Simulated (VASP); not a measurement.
# KSnTeCl (an interface model) in VASP: single point with PBE

Aim: the single point of KSnTeCl (an interface model) with PBE.

All numbers are computed with VASP 6.6.1; they aren't measurements. Logs are shortened: lines on timing, memory, paths and dates and some standing lists are left out, and cuts for length are marked.

**1. The cell of the first run**

The cell holds layers of an interface, 16 atoms: a = 4.522 Å, b = 4.522 Å, c = 25.559 Å, α = 90.00°, β = 90.00°, γ = 90.00°.

**2. Single point, PBE**

INCAR reads:

```
SYSTEM = KSnTeCl
  PREC = Accurate
  ENCUT = 400
  EDIFF = 1E-6
  ISMEAR = 0
  SIGMA = 0.05
  LREAL = .FALSE.
  LASPH = .TRUE.
  NELM = 120
  ALGO = Normal
  ISIF = 2
  LWAVE = .FALSE.
  LCHARG = .TRUE.
  GGA = PE
  LELF = .TRUE.
  LVHAR = .TRUE.
  NBANDS = 86
  GGA_COMPAT = .FALSE.
```

KPOINTS reads:

```
regular mesh
0
G
  6 6 1
  0 0 0
```

POSCAR reads:

```
KSnTeCl
1.0
    4.5223808462      0.0000000000      0.0000000000
    0.0000000000      4.5223808462      0.0000000000
    0.0000000000      0.0000000000     25.5591756367
K Cl Sn Te
4 4 4 4
Direct
    0.0000000000      0.0000000000      0.0065614247
    0.5000000000      0.5000000000      0.1251678085
    0.0000000000      0.0000000000      0.2482195361
    0.5000000000      0.5000000000      0.3668222167
    0.5000000000      0.5000000000      0.0027509536
    0.0000000000      0.0000000000      0.1268164771
    0.5000000000      0.5000000000      0.2465915313
    0.0000000000      0.0000000000      0.3706777511
    0.0000000000      0.0000000000      0.5042730740
    0.5000000000      0.5000000000      0.6200579676
    0.0000000000      0.0000000000      0.7533230548
    0.5000000000      0.5000000000      0.8690966382
    0.5000000000      0.5000000000      0.5015962950
    0.0000000000      0.0000000000      0.6228104829
    0.5000000000      0.5000000000      0.7505723821
    0.0000000000      0.0000000000      0.8717827569
```

Potentials or basis: VASP PAW PBE potentials, release 64 (K_sv, Cl, Sn_d, Te).

Started as:

```console
cat potpaw_PBE.64/K_sv/POTCAR potpaw_PBE.64/Cl/POTCAR potpaw_PBE.64/Sn_d/POTCAR potpaw_PBE.64/Te/POTCAR > POTCAR
mpirun -np 1 vasp_std > vasp.out
```

OUTCAR:

```text
SYSTEM = KSnTeCl
   PREC = Accurate
   ENCUT = 400
   EDIFF = 1E-6
   ISMEAR = 0
   LREAL = .FALSE.
   LASPH = .TRUE.
   NELM = 120
   ISIF = 2
   GGA = PE

 ion  position               nearest neighbor table
   1  0.000  0.000  0.007-   6 3.07   5 3.20   5 3.20   5 3.20   5 3.20  16 3.44
   2  0.500  0.500  0.125-   7 3.10   5 3.13   6 3.20   6 3.20   6 3.20   6 3.20
   3  0.000  0.000  0.248-   6 3.10   8 3.13   7 3.20   7 3.20   7 3.20   7 3.20
   4  0.500  0.500  0.367-   7 3.07   8 3.20   8 3.20   8 3.20   8 3.20  13 3.44
   5  0.500  0.500  0.003-   2 3.13   1 3.20   1 3.20   1 3.20   1 3.20
   6  0.000  0.000  0.127-   1 3.07   3 3.10   2 3.20   2 3.20   2 3.20   2 3.20
   7  0.500  0.500  0.247-   4 3.07   2 3.10   3 3.20   3 3.20   3 3.20   3 3.20
   8  0.000  0.000  0.371-   3 3.13   4 3.20   4 3.20   4 3.20   4 3.20
   9  0.000  0.000  0.504-  14 3.03  13 3.20  13 3.20  13 3.20  13 3.20
  10  0.500  0.500  0.620-  13 3.03  14 3.20  14 3.20  14 3.20  14 3.20  15 3.34
  11  0.000  0.000  0.753-  16 3.03  15 3.20  15 3.20  15 3.20  15 3.20  14 3.34
  12  0.500  0.500  0.869-  15 3.03  16 3.20  16 3.20  16 3.20  16 3.20
  13  0.500  0.500  0.502-  10 3.03   9 3.20   9 3.20   9 3.20   9 3.20   4 3.44
  14  0.000  0.000  0.623-   9 3.03  10 3.20  10 3.20  10 3.20  10 3.20  11 3.34
  15  0.500  0.500  0.751-  12 3.03  11 3.20  11 3.20  11 3.20  11 3.20  10 3.34
  16  0.000  0.000  0.872-  11 3.03  12 3.20  12 3.20  12 3.20  12 3.20   1 3.44

  LATTYP: Found a simple tetragonal cell.
 ALAT       =     4.5223808462
 C/A-ratio  =     5.6517079180

  Lattice vectors:

 A1 = (   4.5223808462,   0.0000000000,   0.0000000000)
 A2 = (   0.0000000000,   4.5223808462,   0.0000000000)
 A3 = (   0.0000000000,   0.0000000000,  25.5591756367)

Analysis of symmetry for initial positions (statically):
=====================================================================
 Subroutine PRICEL returns:
 Original cell was already a primitive cell.

 Routine SETGRP: Setting up the symmetry group for a
 simple tetragonal supercell.

 Subroutine GETGRP returns: Found  8 space group operations
 (whereof  8 operations were pure point group operations)
 out of a pool of 16 trial point group operations.

The static configuration has the point symmetry C_4v.

Analysis of symmetry for dynamics (positions and initial velocities):
=====================================================================
 Subroutine PRICEL returns:
 Original cell was already a primitive cell.

 Routine SETGRP: Setting up the symmetry group for a
 simple tetragonal supercell.

 Subroutine GETGRP returns: Found  8 space group operations
 (whereof  8 operations were pure point group operations)
 out of a pool of 16 trial point group operations.

The dynamic configuration has the point symmetry C_4v.

 Subroutine INISYM returns: Found  8 space group operations
 (whereof  8 operations are pure point group operations),
 and found     1 'primitive' translations

----------------------------------------------------------------------------------------

                                     Primitive cell

  volume of cell :     522.7344

  direct lattice vectors                    reciprocal lattice vectors
     4.522380846  0.000000000  0.000000000     0.221122465  0.000000000  0.000000000
     0.000000000  4.522380846  0.000000000     0.000000000  0.221122465  0.000000000
     0.000000000  0.000000000 25.559175637     0.000000000  0.000000000  0.039124893

  length of vectors
     4.522380846  4.522380846 25.559175637     0.221122465  0.221122465  0.039124893

  position of ions in fractional coordinates (direct lattice)
     0.000000000  0.000000000  0.006561425
     0.500000000  0.500000000  0.125167809
     0.000000000  0.000000000  0.248219536
     0.500000000  0.500000000  0.366822217
     0.500000000  0.500000000  0.002750954
     0.000000000  0.000000000  0.126816477
[... 8 lines left out ...]
     0.500000000  0.500000000  0.750572382
     0.000000000  0.000000000  0.871782757

  ion indices of the primitive-cell ions
   primitive index   ion index
                 1           1
                 2           2
                 3           3
                 4           4
                 5           5
                 6           6
[... 8 lines left out ...]
                15          15
                16          16

----------------------------------------------------------------------------------------

 KPOINTS: regular mesh

Automatic generation of k-mesh.
 Grid dimensions read from file:
 generate k-points for:    6    6    1

 Generating k-lattice:

  Cartesian coordinates                     Fractional coordinates (reciprocal lattice)
     0.036853744  0.000000000  0.000000000     0.166666667  0.000000000  0.000000000
     0.000000000  0.036853744  0.000000000     0.000000000  0.166666667  0.000000000
     0.000000000  0.000000000  0.039124893     0.000000000  0.000000000  1.000000000

  Length of vectors
     0.036853744  0.036853744  0.039124893

  Shift w.r.t. Gamma in fractional coordinates (k-lattice)
     0.000000000  0.000000000  0.000000000

 Subroutine IBZKPT returns following result:
 ===========================================

 Found     10 irreducible k-points:

 Following reciprocal coordinates:
            Coordinates               Weight
  0.000000  0.000000  0.000000      1.000000
  0.166667  0.000000  0.000000      4.000000
  0.333333  0.000000  0.000000      4.000000
  0.500000  0.000000  0.000000      2.000000
  0.166667  0.166667  0.000000      4.000000
  0.333333  0.166667  0.000000      8.000000
  0.500000  0.166667  0.000000      4.000000
  0.333333  0.333333  0.000000      4.000000
  0.500000  0.333333  0.000000      4.000000
  0.500000  0.500000  0.000000      1.000000
   k-points           NKPTS =     10   k-points in BZ     NKDIM =     10   number of bands    NBANDS=     86
   number of dos      NEDOS =    301   number of ions     NIONS =     16
   total plane-waves  NPLWV = 151200
   dimension x,y,z NGX =    30 NGY =   30 NGZ =  168
   dimension x,y,z NGXF=    60 NGYF=   60 NGZF=  336
   ions per type =               4   4   4   4
   NGX,Y,Z   is equivalent  to a cutoff of  11.03, 11.03, 10.93 a.u.
   NGXF,Y,Z  is equivalent  to a cutoff of  22.06, 22.06, 21.85 a.u.
 SYSTEM =  KSnTeCl
   PREC   = accura    normal or accurate (medium, high low for compatibility)
   ISTART =      0    job   : 0-new  1-cont  2-samecut
   ICHARG =      2    charge: 1-file 2-atom 10-const
   ISPIN  =      1    spin polarized calculation?
   LNONCOLLINEAR =      F non collinear calculations
   LSORBIT =      F    spin-orbit coupling
   LASPH  =      T    aspherical Exc in radial PAW
   ENCUT  =  400.0 eV  29.40 Ry    5.42 a.u.   7.37  7.37 41.68*2*pi/ulx,y,z
   NELM   =    120;   NELMIN=  2; NELMDL= -5     # of ELM steps
   EDIFF  = 0.1E-05   stopping-criterion for ELM
   LREAL  =      F    real-space projection
   EDIFFG = 0.1E-04   stopping-criterion for IOM
   NSW    =      0    number of steps for IOM
   IBRION =     -1    ionic relax: 0-MD 1-quasi-New 2-CG
   NFREE  =      0    steps in history (QN), initial steepest desc. (CG)
   ISIF   =      2    stress and relaxation
   ISYM   =      2    0-nonsym 1-usesym 2-fastsym
   POTIM  = 0.5000    time-step for ionic-motion
   TEBEG  =    0.0;   TEEND  =   0.0 temperature during run
   PSTRESS=    0.0 pullay stress
   NELECT =     144.0000    total number of electrons
   NUPDOWN=      -1.0000    fix difference up-down
   EMIN   =  10.00;   EMAX   =-10.00  energy-range for DOS
   EFERMI =   0.00;   METHOD = LEGACY
   ISMEAR =     0;   SIGMA  =   0.05  broadening in eV -4-tet -1-fermi 0-gaus
   EFERMI_NEDOS =   21; number of points for ismear=-14 and -15
   IALGO  =     38    algorithm
   IMIX   =      4    mixing-type and parameters
     AMIX     =   0.40;   BMIX     =  1.00
     AMIX_MAG =   1.60;   BMIX_MAG =  1.00
  volume/ion in A,a.u.               =      32.67       220.47
  Fermi-wavevector in a.u.,A,eV,Ry     =   1.065210  2.012955 15.438159  1.134673
  Thomas-Fermi vector in A             =   2.200754
   LORBIT       =      0    0 simple, 1 ext, 2 COOP (PROOUT), +10 PAW based schemes
   GGA     = PE    functional components
   LHFCALC =     F    Hartree Fock is set to
   AEXX    =    0.0000 exact exchange contribution
   IVDW    =     0    specifies the selected vdW correction
   LEPSILON=     F    determine dielectric tensor
   LRPA    =     F    only Hartree local field effects (RPA)
 non-spin polarized calculation
 Gauss-broadening in eV      SIGMA  =   0.05
  energy-cutoff  :      400.00
  volume of cell :      522.73
 maximum number of plane-waves:      9587
 NGX is ok and might be reduce to    30
   NGX = 15   NGY = 15   NGZ = 83

 number of electron     144.0000026 magnetization

 Free energy of the ion-electron system (eV)
  ---------------------------------------------------
  ext. energy  EPLUGINS =         0.00000000
  ---------------------------------------------------
  free energy    TOTEN  =       -57.04190695 eV

  energy without entropy =      -57.04190695  energy(sigma->0) =      -57.04190695

 E-fermi :   3.5680     XC(G=0):  -8.3247

 val. band max:        3.2829728352   @ k =   0.5000   0.0000   0.0000
 cond. band min:       4.2358713063   @ k =   0.5000   0.0000   0.0000
 fundamental gap:      0.9528984710
 Fermi energy:         3.5679978730

 k-point     1 :       0.0000    0.0000    0.0000
  band No.  band energies     occupation
      1     -26.6825      2.00000
      2     -26.6762      2.00000
      3     -26.6329      2.00000
      4     -26.6325      2.00000
      5     -18.1780      2.00000
      6     -18.1778      2.00000
[... 76 lines left out ...]
     83       7.2366      0.00000
     84       7.2366      0.00000

 k-point     2 :       0.1667    0.0000    0.0000
  band No.  band energies     occupation
      1     -26.6813      2.00000
      2     -26.6759      2.00000
      3     -26.6323      2.00000
      4     -26.6319      2.00000
      5     -18.1770      2.00000
      6     -18.1768      2.00000
[... 685 lines left out ...]
     83       7.7025      0.00000
     84       7.7027      0.00000

 k-point    10 :       0.5000    0.5000    0.0000
  band No.  band energies     occupation
      1     -26.6741      2.00000
      2     -26.6732      2.00000
      3     -26.6279      2.00000
      4     -26.6275      2.00000
      5     -18.1720      2.00000
      6     -18.1720      2.00000
[... 76 lines left out ...]
     83       8.4114      0.00000
     84       8.4115      0.00000
 [bands above 84 left out]

------------------------ aborting loop because EDIFF is reached ----------------------------------------

  FORCE on cell =-STRESS in cart. coord.  units (eV):
  Direction    XX          YY          ZZ          XY          YZ          ZX
  --------------------------------------------------------------------------------------
  -------------------------------------------------------------------------------------
  Total        0.8016839      0.8016839      3.8803165      0.0000000      0.0000000      0.0000000
  in kB        2.4571555      2.4571555     11.8931425      0.0000000      0.0000000      0.0000000
  external PRESSURE =       5.6024845 kB  Pullay stress =       0.0000000 kB

 VOLUME and BASIS-vectors are now :
 -----------------------------------------------------------------------------
  energy-cutoff  :      400.00
  volume of cell :      522.73
      direct lattice vectors                 reciprocal lattice vectors
     4.522380846  0.000000000  0.000000000     0.221122465  0.000000000  0.000000000
     0.000000000  4.522380846  0.000000000     0.000000000  0.221122465  0.000000000
     0.000000000  0.000000000 25.559175637     0.000000000  0.000000000  0.039124893

 POSITION                                       TOTAL-FORCE (eV/Angst)
 -----------------------------------------------------------------------------------
      0.00000      0.00000      0.16770        -0.000000     -0.000000     -0.002136
      2.26119      2.26119      3.19919         0.000000     -0.000000      0.000795
      0.00000      0.00000      6.34429        -0.000000     -0.000000      0.000596
      2.26119      2.26119      9.37567         0.000000      0.000000      0.003586
      2.26119      2.26119      0.07031         0.000000     -0.000000     -0.006138
      0.00000      0.00000      3.24132         0.000000     -0.000000      0.001292
[... 8 lines left out ...]
      2.26119      2.26119     19.18401         0.000000     -0.000000     -0.019462
      0.00000      0.00000     22.28205         0.000000     -0.000000     -0.004574
 -----------------------------------------------------------------------------------
    total drift:                                0.000000      0.000000     -0.003793

  FREE ENERGIE OF THE ION-ELECTRON SYSTEM (eV)
  ---------------------------------------------------
  free  energy   TOTEN  =       -57.0419069478 eV

  energy  without entropy=      -57.0419069478  energy(sigma->0) =      -57.04190695
```

Run time: 16 min. Hardware: 1 thread of Intel Xeon 8259CL, shared host; peak memory 0.49 GiB.

What came out:

```yaml
Free_energy: -57.0419 eV
Pressure: 0.6 GPa
Largest_force: 0.020 eV/Å
Band_gap_on_the_k_mesh: 0.95 eV
```

Forces on the atoms (eV/Å):
```
K    0.000  0.000 -0.002
K    0.000  0.000  0.001
K    0.000  0.000  0.001
K    0.000  0.000  0.004
Cl   0.000  0.000 -0.006
Cl   0.000  0.000  0.001
Cl   0.000  0.000 -0.002
Cl   0.000  0.000  0.005
Sn   0.000  0.000 -0.016
Sn   0.000  0.000  0.001
Sn   0.000  0.000 -0.004
Sn   0.000  0.000  0.016
Te   0.000  0.000  0.005
Te   0.000  0.000  0.020
Te   0.000  0.000 -0.019
Te   0.000  0.000 -0.005
```

Caveat: spin-orbit coupling is left out, which moves the levels of the heavy elements.
